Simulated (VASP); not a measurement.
Input of a VASP 6.6.1 run:

File INCAR:

```
SYSTEM = RuICl
  PREC = Accurate
  ENCUT = 500
  EDIFF = 1E-7
  ISMEAR = -1
  SIGMA = 0.02
  LREAL = .FALSE.
  LASPH = .TRUE.
  NELM = 120
  ALGO = Normal
  ISIF = 3
  LWAVE = .FALSE.
  LCHARG = .FALSE.
  LDIPOL = .TRUE.
  IDIPOL = 3
  DIPOL = 0.5 0.5 0.293
  GGA = PS
  IBRION = 2
  NSW = 80
  EDIFFG = -0.005
  GGA_COMPAT = .FALSE.
  NELMIN = 4
  NELMDL = -8
  LATTICE_CONSTRAINTS = .TRUE. .TRUE. .FALSE.
```

The input KPOINTS:

```
Automatic mesh
0
G
  12 12 1
  0 0 0
```

POSCAR

```
RuICl
1.0
    3.7199239967      0.0000000000      0.0000000000
   -1.8599619984      3.2215486813      0.0000000000
    0.0000000000      0.0000000000     30.7022789632
Ru Cl I
1 1 1
Direct
    0.3333333333      0.6666666667      0.2885638694
    0.6666666667      0.3333333333      0.3461695713
    0.6666666667      0.3333333333      0.2446801049
```

Potentials or basis: VASP PAW PBE potentials, release 64 (Ru_pv, Cl, I).

Command:

```bash
$ cat potpaw_PBE.64/Ru_pv/POTCAR potpaw_PBE.64/Cl/POTCAR potpaw_PBE.64/I/POTCAR > POTCAR
$ mpirun -np 1 vasp_std > vasp.out
```

Predict the relaxed cell.

a = 3.653 Å, b = 3.653 Å, c = 30.702 Å, α = 90.00°, β = 90.00°, γ = 120.00°.

Estimate the band gap on the k mesh.

0.60 eV (least direct gap 0.76 eV).

What does it give for the space group after relaxing (to 0.1 Å)?

P3m1 (No. 156).

Step by step:
```tsv
step	energy change (eV)	largest force (eV/Å)	pressure (GPa)	volume (Å³)
1	0.0000	0.5367	-0.70	367.93
2	-0.0170	0.7438	0.51	347.50
3	-0.0364	0.3077	-0.05	355.84
4	-0.0395	0.0626	-0.02	354.01
5	-0.0395	0.0551	-0.02	354.08
6	-0.0397	0.0289	0.00	354.20
7	-0.0398	0.0116	0.01	354.30
8	-0.0398	0.0144	0.02	354.34
9	-0.0399	0.0216	-0.02	355.08
10	-0.0399	0.0090	0.00	354.82
11	-0.0399	0.0052	0.00	354.74
12	-0.0399	0.0056	0.00	354.75
13	-0.0399	0.0011	0.00	354.81
```

Caveat: the relaxation moved the vacuum too, so the length across it says nothing of the material; the PAW data sets were made with another functional, which shifts forces and pressure a little; spin-orbit coupling is left out, which moves the levels of the heavy elements.

Run time: the PBEsol cell relaxation behind this (3 atoms in its input) took 11 min on one MPI rank of Intel Xeon 6975P-C (Granite Rapids). The host was shared with other jobs, which can slow a run.
